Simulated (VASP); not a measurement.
# CdSe (P6_3mc) in VASP: single point with PBEsol+D3(BJ)

Aim: the single point of CdSe with PBEsol+D3(BJ).

Program: VASP 6.6.1. These are calculated values, not measurements. Logs are shortened: lines on timing, memory, paths and dates and some standing lists are left out, and cuts for length are marked.

## (1) The cell of the first run

It takes space group P6_3mc (No. 186, hexagonal). The conventional cell has a = 4.300 Å, b = 4.300 Å, c = 7.020 Å, α = 90.00°, β = 90.00°, γ = 120.00°. Cd (site symmetry 3m) has 4 Se at 2.61 to 2.70 Å within 3.4 Å. Se (site symmetry 3m) has 4 Cd at 2.61 to 2.70 Å within 3.4 Å.

## (2) Single point, PBEsol+D3(BJ)

INCAR

```
ALGO = Normal
EDIFF = 1E-6
ENCUT = 500
GGA = PS
GGA_COMPAT = False
ISIF = 2
ISMEAR = -1
IVDW = 12
LASPH = True
LCHARG = True
LELF = True
LREAL = False
LVHAR = True
LWAVE = False
NBANDS = 26
NELM = 120
PREC = Accurate
SIGMA = 0.01
```

KPOINTS

```
k-points
0
Gamma
  5 5 3
```

POSCAR

```
CdSe
1.0
    4.3000000000      0.0000000000      0.0000000000
   -2.1500000000      3.7239100000      0.0000000000
    0.0000000000      0.0000000000      7.0200000000
Cd Se
2 2
Direct
    0.3333333333      0.6666666667      0.0000000000
    0.6666666667      0.3333333333      0.5000000000
    0.3333333333      0.6666666667      0.3850000000
    0.6666666667      0.3333333333      0.8850000000
```

Potentials or basis: VASP PAW PBE potentials, release 64 (Cd, Se).

Launch:

```sh
> cat potpaw_PBE.64/Cd/POTCAR potpaw_PBE.64/Se/POTCAR > POTCAR
> mpirun -np 1 vasp_std > vasp.out
```

OUTCAR:

```text
EDIFF = 1E-6
   ENCUT = 500
   GGA = PS
   ISIF = 2
   ISMEAR = -1
   IVDW = 12
   LASPH = True
   LREAL = False
   NELM = 120
   PREC = Accurate
 IVDW          = 12

 ion  position               nearest neighbor table
   1  0.333  0.667  0.000-   4 2.61   4 2.61   4 2.61   3 2.70
   2  0.667  0.333  0.500-   3 2.61   3 2.61   3 2.61   4 2.70
   3  0.333  0.667  0.385-   2 2.61   2 2.61   2 2.61   1 2.70
   4  0.667  0.333  0.885-   1 2.61   1 2.61   1 2.61   2 2.70

  LATTYP: Found a hexagonal cell.
 ALAT       =     4.3000000000
 C/A-ratio  =     1.6325581395

  Lattice vectors:

 A1 = (   4.3000000000,   0.0000000000,   0.0000000000)
 A2 = (  -2.1500000000,   3.7239100000,   0.0000000000)
 A3 = (   0.0000000000,   0.0000000000,   7.0200000000)

Analysis of symmetry for initial positions (statically):
=====================================================================
 Subroutine PRICEL returns:
 Original cell was already a primitive cell.

 Routine SETGRP: Setting up the symmetry group for a
 hexagonal supercell.

 Subroutine GETGRP returns: Found 12 space group operations
 (whereof  6 operations were pure point group operations)
 out of a pool of 24 trial point group operations.

The static configuration has the point symmetry C_3v.
 The point group associated with its full space group is C_6v.

Analysis of symmetry for dynamics (positions and initial velocities):
=====================================================================
 Subroutine PRICEL returns:
 Original cell was already a primitive cell.

 Routine SETGRP: Setting up the symmetry group for a
 hexagonal supercell.

 Subroutine GETGRP returns: Found 12 space group operations
 (whereof  6 operations were pure point group operations)
 out of a pool of 24 trial point group operations.

The dynamic configuration has the point symmetry C_3v.
 The point group associated with its full space group is C_6v.

 Subroutine INISYM returns: Found 12 space group operations
 (whereof  6 operations are pure point group operations),
 and found     1 'primitive' translations

----------------------------------------------------------------------------------------

                                     Primitive cell

  volume of cell :     112.4099

  direct lattice vectors                    reciprocal lattice vectors
     4.300000000  0.000000000  0.000000000     0.232558140  0.134267477  0.000000000
    -2.150000000  3.723910000  0.000000000     0.000000000  0.268534954  0.000000000
     0.000000000  0.000000000  7.020000000     0.000000000  0.000000000  0.142450142

  length of vectors
     4.300000000  4.300000661  7.020000000     0.268534995  0.268534954  0.142450142

  position of ions in fractional coordinates (direct lattice)
     0.333333333  0.666666667  0.000000000
     0.666666667  0.333333333  0.500000000
     0.333333333  0.666666667  0.385000000
     0.666666667  0.333333333  0.885000000

  ion indices of the primitive-cell ions
   primitive index   ion index
                 1           1
                 2           2
                 3           3
                 4           4

----------------------------------------------------------------------------------------

 KPOINTS: k-points

Automatic generation of k-mesh.
 Grid dimensions read from file:
 generate k-points for:    5    5    3

 Generating k-lattice:

  Cartesian coordinates                     Fractional coordinates (reciprocal lattice)
     0.046511628  0.026853495  0.000000000     0.200000000  0.000000000  0.000000000
     0.000000000  0.053706991  0.000000000     0.000000000  0.200000000  0.000000000
     0.000000000  0.000000000  0.047483381     0.000000000  0.000000000  0.333333333

  Length of vectors
     0.053706999  0.053706991  0.047483381

  Shift w.r.t. Gamma in fractional coordinates (k-lattice)
     0.000000000  0.000000000  0.000000000

 Subroutine IBZKPT returns following result:
 ===========================================

 Found     10 irreducible k-points:

 Following reciprocal coordinates:
            Coordinates               Weight
  0.000000  0.000000  0.000000      1.000000
  0.200000  0.000000  0.000000      6.000000
  0.400000  0.000000  0.000000      6.000000
  0.200000  0.200000  0.000000      6.000000
  0.400000  0.200000  0.000000      6.000000
  0.000000  0.000000  0.333333      2.000000
  0.200000  0.000000  0.333333     12.000000
  0.400000  0.000000  0.333333     12.000000
  0.200000  0.200000  0.333333     12.000000
  0.400000  0.200000  0.333333     12.000000
   k-points           NKPTS =     10   k-points in BZ     NKDIM =     10   number of bands    NBANDS=     26
   number of dos      NEDOS =    301   number of ions     NIONS =      4
   total plane-waves  NPLWV =  55296
   dimension x,y,z NGX =    32 NGY =   32 NGZ =   54
   dimension x,y,z NGXF=    64 NGYF=   64 NGZF=  108
   ions per type =               2   2
   NGX,Y,Z   is equivalent  to a cutoff of  12.37, 12.37, 12.79 a.u.
   NGXF,Y,Z  is equivalent  to a cutoff of  24.74, 24.74, 25.58 a.u.
 SYSTEM =  unknown system
   PREC   = accura    normal or accurate (medium, high low for compatibility)
   ISTART =      0    job   : 0-new  1-cont  2-samecut
   ICHARG =      2    charge: 1-file 2-atom 10-const
   ISPIN  =      1    spin polarized calculation?
   LNONCOLLINEAR =      F non collinear calculations
   LSORBIT =      F    spin-orbit coupling
   LASPH  =      T    aspherical Exc in radial PAW
   ENCUT  =  500.0 eV  36.75 Ry    6.06 a.u.   7.84  7.84 12.80*2*pi/ulx,y,z
   NELM   =    120;   NELMIN=  2; NELMDL= -5     # of ELM steps
   EDIFF  = 0.1E-05   stopping-criterion for ELM
   LREAL  =      F    real-space projection
   EDIFFG = 0.1E-04   stopping-criterion for IOM
   NSW    =      0    number of steps for IOM
   IBRION =     -1    ionic relax: 0-MD 1-quasi-New 2-CG
   NFREE  =      0    steps in history (QN), initial steepest desc. (CG)
   ISIF   =      2    stress and relaxation
   ISYM   =      2    0-nonsym 1-usesym 2-fastsym
   POTIM  = 0.5000    time-step for ionic-motion
   TEBEG  =    0.0;   TEEND  =   0.0 temperature during run
   PSTRESS=    0.0 pullay stress
   NELECT =      36.0000    total number of electrons
   NUPDOWN=      -1.0000    fix difference up-down
   EMIN   =  10.00;   EMAX   =-10.00  energy-range for DOS
   EFERMI =   0.00;   METHOD = LEGACY
   ISMEAR =    -1;   SIGMA  =   0.01  broadening in eV -4-tet -1-fermi 0-gaus
   EFERMI_NEDOS =   21; number of points for ismear=-14 and -15
   IALGO  =     38    algorithm
   IMIX   =      4    mixing-type and parameters
     AMIX     =   0.40;   BMIX     =  1.00
     AMIX_MAG =   1.60;   BMIX_MAG =  1.00
  volume/ion in A,a.u.               =      28.10       189.64
  Fermi-wavevector in a.u.,A,eV,Ry     =   1.120059  2.116604 17.068935  1.254531
  Thomas-Fermi vector in A             =   2.256702
   LORBIT       =      0    0 simple, 1 ext, 2 COOP (PROOUT), +10 PAW based schemes
   GGA     = PS    functional components
   LHFCALC =     F    Hartree Fock is set to
   AEXX    =    0.0000 exact exchange contribution
   IVDW    =    12    specifies the selected vdW correction
   LEPSILON=     F    determine dielectric tensor
   LRPA    =     F    only Hartree local field effects (RPA)
 non-spin polarized calculation
  energy-cutoff  :      500.00
  volume of cell :      112.41
 maximum number of plane-waves:      2869
 NGX is ok and might be reduce to    32
   NGX = 15   NGY = 15   NGZ = 25

 number of electron      35.9999998 magnetization

 Free energy of the ion-electron system (eV)
  ---------------------------------------------------
  ext. energy  EPLUGINS =         0.00000000
  ---------------------------------------------------
  free energy    TOTEN  =       -12.31378941 eV

  energy without entropy =      -12.31378941  energy(sigma->0) =      -12.31378941

 E-fermi :   1.0892     XC(G=0):  -9.0911

 val. band max:        0.8128538403   @ k =   0.0000   0.0000   0.0000
 cond. band min:       1.3888291851   @ k =   0.0000   0.0000   0.0000
 fundamental gap:      0.5759753448
 Fermi energy:         1.0892011216

 k-point     1 :       0.0000    0.0000    0.0000
  band No.  band energies     occupation
      1     -11.8105      2.00000
      2     -11.4365      2.00000
      3      -7.1078      2.00000
      4      -7.1078      2.00000
      5      -7.0520      2.00000
      6      -7.0520      2.00000
[... 18 lines left out ...]
     25       7.7290      0.00000
     26       8.4088      0.00000

 k-point     2 :       0.2000    0.0000    0.0000
  band No.  band energies     occupation
      1     -11.6907      2.00000
      2     -11.3805      2.00000
      3      -7.0602      2.00000
      4      -7.0438      2.00000
      5      -6.9902      2.00000
      6      -6.9882      2.00000
[... 18 lines left out ...]
     25       7.8287      0.00000
     26       8.6368      0.00000

 k-point     3 :       0.4000    0.0000    0.0000
  band No.  band energies     occupation
      1     -11.4718      2.00000
      2     -11.3105      2.00000
      3      -6.9995      2.00000
      4      -6.9960      2.00000
      5      -6.8906      2.00000
      6      -6.8489      2.00000
[... 18 lines left out ...]
     25       8.6301      0.00000
     26       9.5898      0.00000

 k-point     4 :       0.2000    0.2000    0.0000
  band No.  band energies     occupation
      1     -11.5188      2.00000
      2     -11.3201      2.00000
      3      -7.0216      2.00000
      4      -6.9774      2.00000
      5      -6.9109      2.00000
      6      -6.9015      2.00000
[... 18 lines left out ...]
     25       8.4341      0.00000
     26       9.1416      0.00000
[... 90 lines left out ...]
      1     -11.4266      2.00000
      2     -11.3457      2.00000
      3      -6.9868      2.00000
      4      -6.9707      2.00000
      5      -6.9226      2.00000
      6      -6.9156      2.00000
[... 18 lines left out ...]
     25       8.5119      0.00000
     26       9.5076      0.00000

 k-point     9 :       0.2000    0.2000    0.3333
  band No.  band energies     occupation
      1     -11.4648      2.00000
      2     -11.3650      2.00000
      3      -6.9940      2.00000
      4      -6.9738      2.00000
      5      -6.9292      2.00000
      6      -6.9281      2.00000
[... 18 lines left out ...]
     25       8.0409      0.00000
     26       8.9605      0.00000

 k-point    10 :       0.4000    0.2000    0.3333
  band No.  band energies     occupation
      1     -11.3604      2.00000
      2     -11.3233      2.00000
      3      -6.9713      2.00000
      4      -6.9401      2.00000
      5      -6.9023      2.00000
      6      -6.8941      2.00000
[... 18 lines left out ...]
     25       8.9403      0.00000
     26       9.3384      0.00000

------------------------ aborting loop because EDIFF is reached ----------------------------------------

 Edisp (eV)   -1.17876

 E8    (eV) :    -0.7707

  FORCE on cell =-STRESS in cart. coord.  units (eV):
  Direction    XX          YY          ZZ          XY          YZ          ZX
  --------------------------------------------------------------------------------------
  -------------------------------------------------------------------------------------
  Total      -0.36215    -0.36215    -1.72154     0.00000     0.00000     0.00000
  in kB      -5.16168    -5.16168   -24.53711     0.00000     0.00000     0.00000
  external pressure =      -11.62 kB  Pullay stress =        0.00 kB

 VOLUME and BASIS-vectors are now :
 -----------------------------------------------------------------------------
  energy-cutoff  :      500.00
  volume of cell :      112.41
      direct lattice vectors                 reciprocal lattice vectors
     4.300000000  0.000000000  0.000000000     0.232558140  0.134267477  0.000000000
    -2.150000000  3.723910000  0.000000000     0.000000000  0.268534954  0.000000000
     0.000000000  0.000000000  7.020000000     0.000000000  0.000000000  0.142450142

 POSITION                                       TOTAL-FORCE (eV/Angst)
 -----------------------------------------------------------------------------------
     -0.00000      2.48261      0.00000         0.000000     -0.000000      0.278676
      2.15000      1.24130      3.51000         0.000000      0.000000      0.278676
     -0.00000      2.48261      2.70270        -0.000000      0.000000     -0.278676
      2.15000      1.24130      6.21270         0.000000      0.000000     -0.278676
 -----------------------------------------------------------------------------------
    total drift:                               -0.000000     -0.000000      0.000034

  FREE ENERGIE OF THE ION-ELECTRON SYSTEM (eV)
  ---------------------------------------------------
  free  energy   TOTEN  =       -13.4925538385 eV

  energy  without entropy=      -13.4925538385  energy(sigma->0) =      -13.49255384
```

Run time: 48 s. Hardware: 1 thread of Intel Xeon 8259CL, shared host; peak memory 0.23 GiB.

Results:

- Free energy: -13.4926 eV
- Pressure: -1.2 GPa
- Largest force: 0.279 eV/Å
- Band gap on the k mesh: 0.58 eV
- Dispersion energy per atom: -0.295 eV

Forces in eV/Å, atoms in the order of the input:
```
Cd   0.000  0.000  0.279
Cd   0.000  0.000  0.279
Se   0.000  0.000 -0.279
Se   0.000  0.000 -0.279
```

Caveat: three body term missing; semilocal functionals underestimate gaps, and a narrow one can read as zero; the PAW data sets were made with another functional, which shifts forces and pressure a little. A hybrid or GW would open this gap; PBEsol tends to underestimate it.
